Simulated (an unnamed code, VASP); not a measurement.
**MoS2 in VASP and in the unnamed code**

INCAR

```
  PREC = Accurate
  ENCUT = 400
  EDIFF = 1E-6
  ISMEAR = 0
  SIGMA = 0.05
  LREAL = F
  LASPH = T
  NELM = 120
  ALGO = Normal
  ISIF = 2
  LWAVE = F
  LCHARG = F
  LDIPOL = T
  IDIPOL = 3
  DIPOL = 0.5 0.5 0.401
  GGA = PE
  IVDW = 12
  NBANDS = 35
  GGA_COMPAT = F
  NELMDL = -8
```

The input KPOINTS:

```
Automatic mesh
0
Gamma
  9 9 1
```

The input POSCAR:

```
MoS2
1.0
    3.1540350539      0.0000000000      0.0000000000
   -1.5770175269      2.7314744811      0.0000000000
    0.0000000000      0.0000000000     23.7698275840
Mo S
2 4
Direct
    0.0000000000      0.0000000000      0.2552587676
    0.3333333333      0.6666666667      0.5465908679
    0.3333333333      0.6666666667      0.3212019004
    0.3333333333      0.6666666667      0.1893156349
    0.6666666667      1.3333333333      0.6125340006
    0.6666666667      1.3333333333      0.4806477351
```

Input for the unnamed code:

```yaml
crystal:
  lattice:
    - [3.1540350539, 0.0, 0.0]
    - [-1.5770175269, 2.7314744811, 0.0]
    - [0.0, 0.0, 23.769827584]
  atoms:
    - { symbol: Mo, position: [0.0, 0.0, 0.2552587676] }
    - { symbol: S, position: [0.3333333333, 0.6666666667, 0.3212019004] }
    - { symbol: S, position: [0.3333333333, 0.6666666667, 0.1893156349] }
    - { symbol: Mo, position: [0.3333333333, 0.6666666667, 0.5465908679] }
    - { symbol: S, position: [0.6666666667, 1.3333333333, 0.6125340006] }
    - { symbol: S, position: [0.6666666667, 1.3333333333, 0.4806477351] }
basis:
  ecutwfc: 420
kpoints:
  mp_grid: { grid: [9, 9, 1] }
hamiltonian:
  xc: pbe
  pseudopotentials: { kind: paw, paw: { folder: soft_1 } }
  dispersion: d3bj
scf:
  occupations: { method: gaussian, width: 0.05 }
output:
  forces: true
  eigenvalues: true
efield:
  axis: 3
  dipole_correction: true
  ramp_width: 0.04
```

Alike in both runs: task single point; functional PBE; dispersion D3(BJ); k mesh 9 × 9 × 1; occupations gaussian, width 0.05 eV; no spin polarisation.

```csv
,VASP,unnamed code
version,VASP 6.6.1,unnamed code
potentials or method,"VASP PAW PBE potentials, release 64 (Mo_sv, S), cutoff 400 eV","scalar-relativistic, plane waves, PAW"
valence electrons in the cell,52,52
```

|  | VASP | unnamed code | unnamed code less VASP |
| --- | --- | --- | --- |
| gap on the k mesh at the Fermi level (eV) | 1.66 | 1.65 | -0.013 |
| least direct gap on the mesh (eV) | 1.77 | 1.77 | -0.004 |
| rms of the force components (eV/Å) | 0.025 | 0.027 | +0.0025 |

Cost of the runs:

- unnamed code: 10 s of wall time on 2 threads of an Arm Neoverse N1, started by `dft run input.yaml --threads 2 --pin off --max-ram 6144MiB --backend cpu --events-out ev --progress --plain --runs-dir out`.

Each run was timed once on a shared host, so it is rough. A time includes anything else that the run computed. The unnamed code was a development build. These times show the scale of the cost.
